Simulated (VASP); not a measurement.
# W (Fm-3m) in VASP: single point with r2SCAN

Aim: the single point of W with r2SCAN.

All numbers are computed with VASP 6.6.1; they aren't measurements. Logs are shortened: lines on timing, memory, paths and dates and some standing lists are left out, and cuts for length are marked.

### Step 1. The cell of the first run

The structure is cubic, space group Fm-3m (No. 225). The conventional cell has a = 4.038 Å, b = 4.038 Å, c = 4.038 Å, α = 90.00°, β = 90.00°, γ = 90.00°. Within 3.8 Å of W (site symmetry m-3m) lie 12 W at 2.86 Å.

This isn't the form of W at room conditions, which is bcc.

### Step 2. Single point, r2SCAN

POSCAR

```
W
1.0
    0.0000000000      2.0190543744      2.0190543744
    2.0190543744      0.0000000000      2.0190543744
    2.0190543744      2.0190543744      0.0000000000
W
1
Direct
    0.0000000000      0.0000000000      0.0000000000
```

INCAR.step1

```
SYSTEM = W
ALGO     = Normal         ! electronic algorithm
EDIFF    = 1E-5           ! SCF threshold, eV
ENCUT    = 550            ! plane-wave cutoff, eV
GGA      = PE             ! functional
GGA_COMPAT= .FALSE.      
ISMEAR   = 0              ! smearing method
LASPH    = .TRUE.         ! aspherical terms in the spheres
LCHARG   = .FALSE.        ! write CHGCAR
LREAL    = .FALSE.        ! projectors in reciprocal space
LWAVE    = .TRUE.         ! write WAVECAR
NBANDS   = 13             ! bands
NELM     = 120            ! most SCF steps
PREC     = Accurate       ! precision mode
SIGMA    = 0.05           ! smearing width, eV
```

INCAR.step2

```
SYSTEM = W
ALGO     = Normal         ! electronic algorithm
EDIFF    = 1E-6           ! SCF threshold, eV
ENCUT    = 550            ! plane-wave cutoff, eV
GGA_COMPAT= .FALSE.      
ISIF     = 2              ! what is computed and relaxed
ISMEAR   = 0              ! smearing method
ISTART   = 1            
LASPH    = .TRUE.         ! aspherical terms in the spheres
LCHARG   = .TRUE.         ! write CHGCAR
LELF     = .TRUE.         ! ELF
LMIXTAU  = .TRUE.       
LREAL    = .FALSE.        ! projectors in reciprocal space
LVHAR    = .TRUE.       
LWAVE    = .FALSE.        ! write WAVECAR
METAGGA  = R2SCAN         ! meta-GGA
NBANDS   = 13             ! bands
NELM     = 120            ! most SCF steps
PREC     = Accurate       ! precision mode
SIGMA    = 0.05           ! smearing width, eV
```

KPOINTS

```
k-points
0
G
  18 18 18
  0 0 0
```

Potentials or basis: VASP PAW PBE potentials, release 64 (W_sv).

The run is started by

```console
$ cat potpaw_PBE.64/W_sv/POTCAR > POTCAR
$ cp INCAR.step1 INCAR
$ mpirun -np 1 vasp_std > vasp.out
$ cp INCAR.step2 INCAR
$ mpirun -np 1 vasp_std > vasp.out
```

OUTCAR:

```text
SYSTEM = W
   EDIFF = 1E-6
   ENCUT = 550
   ISIF = 2
   ISMEAR = 0
   ISTART = 1
   LASPH = .TRUE.
   LREAL = .FALSE.
   METAGGA = R2SCAN
   NELM = 120
   PREC = Accurate

 ion  position               nearest neighbor table
   1  0.000  0.000  0.000-

  LATTYP: Found a face centered cubic cell.
 ALAT       =     4.0381087488

  Lattice vectors:

 A1 = (   0.0000000000,   2.0190543744,   2.0190543744)
 A2 = (   2.0190543744,   0.0000000000,   2.0190543744)
 A3 = (   2.0190543744,   2.0190543744,   0.0000000000)

Analysis of symmetry for initial positions (statically):
=====================================================================
 Subroutine PRICEL returns:
 Original cell was already a primitive cell.

 Routine SETGRP: Setting up the symmetry group for a
 face centered cubic supercell.

 Subroutine GETGRP returns: Found 48 space group operations
 (whereof 48 operations were pure point group operations)
 out of a pool of 48 trial point group operations.

The static configuration has the point symmetry O_h .

Analysis of symmetry for dynamics (positions and initial velocities):
=====================================================================
 Subroutine PRICEL returns:
 Original cell was already a primitive cell.

 Routine SETGRP: Setting up the symmetry group for a
 face centered cubic supercell.

 Subroutine GETGRP returns: Found 48 space group operations
 (whereof 48 operations were pure point group operations)
 out of a pool of 48 trial point group operations.

The dynamic configuration has the point symmetry O_h .

 Subroutine INISYM returns: Found 48 space group operations
 (whereof 48 operations are pure point group operations),
 and found     1 'primitive' translations

----------------------------------------------------------------------------------------

                                     Primitive cell

  volume of cell :      16.4617

  direct lattice vectors                    reciprocal lattice vectors
     0.000000000  2.019054374  2.019054374    -0.247640681  0.247640681  0.247640681
     2.019054374  0.000000000  2.019054374     0.247640681 -0.247640681  0.247640681
     2.019054374  2.019054374  0.000000000     0.247640681  0.247640681 -0.247640681

  length of vectors
     2.855374079  2.855374079  2.855374079     0.428926241  0.428926241  0.428926241

  position of ions in fractional coordinates (direct lattice)
     0.000000000  0.000000000  0.000000000

[... 82 lines left out ...]
   ISYM   =      2    0-nonsym 1-usesym 2-fastsym
   POTIM  = 0.5000    time-step for ionic-motion
   TEBEG  =    0.0;   TEEND  =   0.0 temperature during run
   PSTRESS=    0.0 pullay stress
   NELECT =      14.0000    total number of electrons
   NUPDOWN=      -1.0000    fix difference up-down
   EMIN   =  10.00;   EMAX   =-10.00  energy-range for DOS
   EFERMI =   0.00;   METHOD = LEGACY
   ISMEAR =     0;   SIGMA  =   0.05  broadening in eV -4-tet -1-fermi 0-gaus
   EFERMI_NEDOS =   21; number of points for ismear=-14 and -15
   IALGO  =     38    algorithm
   IMIX   =      4    mixing-type and parameters
     AMIX     =   0.40;   BMIX     =  1.00
     AMIX_MAG =   1.60;   BMIX_MAG =  1.00
  volume/ion in A,a.u.               =      16.46       111.09
  Fermi-wavevector in a.u.,A,eV,Ry     =   1.551051  2.931062 32.732354  2.405760
  Thomas-Fermi vector in A             =   2.655626
   LORBIT       =      0    0 simple, 1 ext, 2 COOP (PROOUT), +10 PAW based schemes
   METAGGA = R2SCAN    functional components
   LHFCALC =     F    Hartree Fock is set to
   AEXX    =    0.0000 exact exchange contribution
   IVDW    =     0    specifies the selected vdW correction
   LEPSILON=     F    determine dielectric tensor
   LRPA    =     F    only Hartree local field effects (RPA)
 non-spin polarized calculation
 Gauss-broadening in eV      SIGMA  =   0.05
  energy-cutoff  :      550.00
  volume of cell :       16.46
 maximum number of plane-waves:       531
 NGX is ok and might be reduce to    24

 number of electron      14.0000002 magnetization

 Free energy of the ion-electron system (eV)
  ---------------------------------------------------
  ext. energy  EPLUGINS =         0.00000000
  ---------------------------------------------------
  free energy    TOTEN  =       -50.79632776 eV

  energy without entropy =      -50.79495529  energy(sigma->0) =      -50.79564152

 E-fermi :  10.3029     XC(G=0): -14.7102

 val. band max:       10.2941641126   @ k =  -0.1667   0.0556   0.0000
 cond. band min:      10.3043262190   @ k =   0.2778   0.0556   0.0000
 fundamental gap:      0.0101621064
 Fermi energy:        10.3029124693

 k-point     1 :       0.0000    0.0000    0.0000
  band No.  band energies     occupation
      1     -65.3215      2.00000
      2     -28.2617      2.00000
      3     -28.2617      2.00000
      4     -28.2617      2.00000
      5       0.8319      2.00000
      6       9.7146      2.00000
      7       9.7146      2.00000
      8       9.7146      2.00000
      9      13.0888      0.00000
     10      13.0888      0.00000
     11      23.6587      0.00000
     12      29.3158      0.00000
     13      29.3158      0.00000
[... 354 lines left out ...]
  band No.  band energies     occupation
      1     -65.2635      2.00000
      2     -28.8563      2.00000
      3     -28.3788      2.00000
      4     -28.3253      2.00000
      5       3.1438      2.00000
      6       8.5202      2.00000
      7      10.1740      1.99973
      8      10.3328      0.39855
      9      12.5473      0.00000
     10      13.6059      0.00000
     11      24.3839      0.00000
     12      27.7870      0.00000
     13      32.4233      0.00000

 [... further k-points ...]

------------------------ aborting loop because EDIFF is reached ----------------------------------------

  FORCE on cell =-STRESS in cart. coord.  units (eV):
  Direction    XX          YY          ZZ          XY          YZ          ZX
  --------------------------------------------------------------------------------------
  -------------------------------------------------------------------------------------
  Total       -0.3751276     -0.3751276     -0.3751276      0.0000000     -0.0000000      0.0000000
  in kB      -36.5103171    -36.5103171    -36.5103171      0.0000000     -0.0000000      0.0000000
  external PRESSURE =     -36.5103171 kB  Pullay stress =       0.0000000 kB

 VOLUME and BASIS-vectors are now :
 -----------------------------------------------------------------------------
  energy-cutoff  :      550.00
  volume of cell :       16.46
      direct lattice vectors                 reciprocal lattice vectors
     0.000000000  2.019054374  2.019054374    -0.247640681  0.247640681  0.247640681
     2.019054374  0.000000000  2.019054374     0.247640681 -0.247640681  0.247640681
     2.019054374  2.019054374  0.000000000     0.247640681  0.247640681 -0.247640681

 POSITION                                       TOTAL-FORCE (eV/Angst)
 -----------------------------------------------------------------------------------
      0.00000      0.00000      0.00000         0.000000      0.000000      0.000000
 -----------------------------------------------------------------------------------
    total drift:                               -0.000000      0.000000     -0.000000

  FREE ENERGIE OF THE ION-ELECTRON SYSTEM (eV)
  ---------------------------------------------------
  free  energy   TOTEN  =       -50.7963277583 eV

  energy  without entropy=      -50.7949552877  energy(sigma->0) =      -50.79564152
```

OUTCAR.step1:

```text
SYSTEM = W
   EDIFF = 1E-5
   ENCUT = 550
   GGA = PE
   ISMEAR = 0
   LASPH = .TRUE.
[... 601 lines left out ...]
 POSITION                                       TOTAL-FORCE (eV/Angst)
 -----------------------------------------------------------------------------------
      0.00000      0.00000      0.00000        -0.000000      0.000000      0.000000
 -----------------------------------------------------------------------------------
    total drift:                                0.000000      0.000000     -0.000000

  FREE ENERGIE OF THE ION-ELECTRON SYSTEM (eV)
  ---------------------------------------------------
  free  energy   TOTEN  =       -12.4726584658 eV

  energy  without entropy=      -12.4709080385  energy(sigma->0) =      -12.47178325
```

It used 92 s of CPU time on 1 thread of Intel(R) Xeon(R) Processor (Emerald Rapids) (shared host).

What came out:

- Free energy: -50.7963 eV
- Pressure: -3.7 GPa
- Band gap on the k mesh: zero (bands 7 and 8 overlap by 3.58 eV)

Levels at points of the mesh, in eV from the Fermi level:
```tsv
k point	band 5	band 6	band 7	band 8	band 9	band 10
(0.00, 0.00, 0.00)	-9.47	-0.59	-0.59	-0.59	2.79	2.79
(0.50, 0.00, 0.00)	-5.89	-0.74	-0.74	0.44	5.24	5.24
(0.50, 0.50, 0.00)	-5.70	-4.77	2.99	5.29	5.92	5.92
```

Caveat: the cell stands under tension; the PAW data sets were made with another functional, which shifts forces and pressure a little; spin-orbit coupling is left out, which moves the levels of the heavy elements.
